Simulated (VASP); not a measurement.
Set up this calculation in VASP 6.6.1, as the native input.

```yaml
Task: single point
Functional: PBEsol
Potentials_or_basis: VASP PAW PBE potentials, release 64 (Ag, O)
Cutoff: 520 eV
k_mesh: 12 × 12 × 8
Occupations: gaussian, width 0.1 eV
Spin: no spin polarisation
Dipole_correction: no
Further_INCAR_settings: ALGO = Normal; EDIFF = 1e-06; NBANDS = 25
```

The structure of AgO lies in POSCAR:

```
AgO
1.0
    2.4746679463      2.4746679463      0.0000000000
   -2.4746679463      2.4746679463      0.0000000000
    0.1049912692      0.1049912692      4.9493358926
Ag O
2 2
Direct
    0.0083972662      0.0000000000     -0.0002568414
    0.5083972662      0.5000000000      0.4997431586
    0.4916027338      0.0000000000      0.2502568414
   -0.0083972662      0.5000000000      0.7502568414
```

This cell differs from its parent crystal: shear of c along a, cell held: +3.0 %, then relaxed in part.

One way to write it, as run:

INCAR

```
SYSTEM = AgO
  ALGO = Normal
  EDIFF = 1E-6
  ENCUT = 520
  GGA = PS
  ISIF = 2
  ISMEAR = 0
  LASPH = .True.
  LCHARG = .False.
  LREAL = .False.
  LWAVE = .False.
  NBANDS = 25
  NELM = 60
  PREC = Accurate
  SIGMA = 0.1
```

KPOINTS

```
k-points
0
Gamma
  12 12 8
  0 0 0
```

Potentials or basis: VASP PAW PBE potentials, release 64 (Ag, O).

Run with:

```sh
$ cat potpaw_PBE.64/Ag/POTCAR potpaw_PBE.64/O/POTCAR > POTCAR
$ mpirun -np 1 vasp_std > vasp.out
```

Results of the run:

The pressure is -0.2 GPa, the largest force is 0.004 eV/Å and the band gap on the k mesh is zero (band 17 reaches 4.52 eV, above the bottom of band 18 at 2.48 eV).

Caveat: the cell differs from its parent crystal (shear of c along a, cell held: +3.0 %, then relaxed in part); the PAW data sets were made with another functional, which shifts forces and pressure a little.

Run time: 3.3 min on 1 thread of AMD EPYC 9R45 (Zen 5) (shared host), peak memory 0.47 GiB.
